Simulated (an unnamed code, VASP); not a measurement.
Two plane-wave programs on CaO

POSCAR

```
CaO
1.0
    0.0000000000      2.3494751616      2.3974236343
    2.3974236343      0.0000000000      2.3974236343
    2.3974236343      2.3494751616      0.0000000000
Ca O
1 1
Direct
    0.5000000000      0.5000000000      0.5000000000
    0.0000000000      0.0000000000      0.0000000000
```

The input INCAR.step1:

```
PREC     = Accurate       # precision mode
ENCUT    = 1480           # plane-wave cutoff, eV
ISMEAR   = 0              # smearing method
SIGMA    = 0.05           # smearing width, eV
LREAL    = F              # projectors in reciprocal space
LASPH    = T              # aspherical terms in the spheres
NELM     = 120            # most SCF steps
NBANDS   = 15             # bands
GGA      = PE             # functional
ALGO     = Normal         # electronic algorithm
EDIFF    = 1E-5           # SCF threshold, eV
LWAVE    = T              # write WAVECAR
LCHARG   = F              # write CHGCAR
GGA_COMPAT= F
```

File INCAR.step2:

```
PREC     = Accurate       # precision mode
ENCUT    = 1480           # plane-wave cutoff, eV
EDIFF    = 1E-6           # SCF threshold, eV
ISMEAR   = 0              # smearing method
SIGMA    = 0.05           # smearing width, eV
LREAL    = F              # projectors in reciprocal space
LASPH    = T              # aspherical terms in the spheres
NELM     = 120            # most SCF steps
ALGO     = Normal         # electronic algorithm
ISIF     = 2              # what is computed and relaxed
LWAVE    = F              # write WAVECAR
LCHARG   = F              # write CHGCAR
METAGGA  = R2SCAN         # meta-GGA
LMIXTAU  = T            
NBANDS   = 15             # bands
ISTART   = 1            
GGA_COMPAT= F
```

KPOINTS

```
regular mesh
0
Gamma
  8 8 8
```

Input for the unnamed code:

```yaml
crystal:
  lattice:
    - [0.0, 2.3494751616, 2.3974236343]
    - [2.3974236343, 0.0, 2.3974236343]
    - [2.3974236343, 2.3494751616, 0.0]
  atoms:
    - { symbol: Ca, position: [0.5, 0.5, 0.5] }
    - { symbol: O, position: [0.0, 0.0, 0.0] }
basis:
  ecutwfc: 500
  ecutrho_ratio: 4
kpoints:
  mp_grid: { grid: [8, 8, 8] }
hamiltonian:
  xc: r2scan
scf:
  occupations: { method: gaussian, width: 0.05 }
output:
  forces: true
  stress: true
  eigenvalues: true
```

Change from the starting cell: strain e2 = -0.02, atoms carried along.

Alike in both runs: task single point; functional r2SCAN; k mesh 8 × 8 × 8; occupations gaussian, width 0.05 eV; no spin polarisation.

|  | VASP | unnamed code |
| --- | --- | --- |
| version | VASP 6.6.1 | unnamed code |
| potentials or method | VASP PAW PBE potentials, release 64 (Ca_sv, O_h) | scalar-relativistic, plane waves, PAW |
| plane-wave cutoff (eV) | 1480 | 500 |
| valence electrons in the cell | 16 | 16 |

```csv
,VASP,unnamed code,unnamed code less VASP
gap on the k mesh at the Fermi level (eV),4.10,4.11,+0.010
least direct gap on the mesh (eV),4.53,4.54,+0.013
pressure (GPa),3.7,2.6,-1.08
"traceless stress, the component that is largest in VASP (GPa)",2.84,2.68,-0.166
```

VASP's potentials were made for PBE, not for r2SCAN. The functional is the same, so the differences come from potentials, cutoffs and numerics.

Cost of the runs:

- unnamed code: 3 s of wall time on 2 threads of an Arm Neoverse V1, started by `dft run input.yaml --threads 2 --pin off --max-ram 2662MiB --backend cpu --events-out ev --progress --plain --runs-dir out`.

Each time is that of a single run on a host shared with other jobs, which can slow it. A run may also have computed things that aren't shown. The unnamed code was a development build.
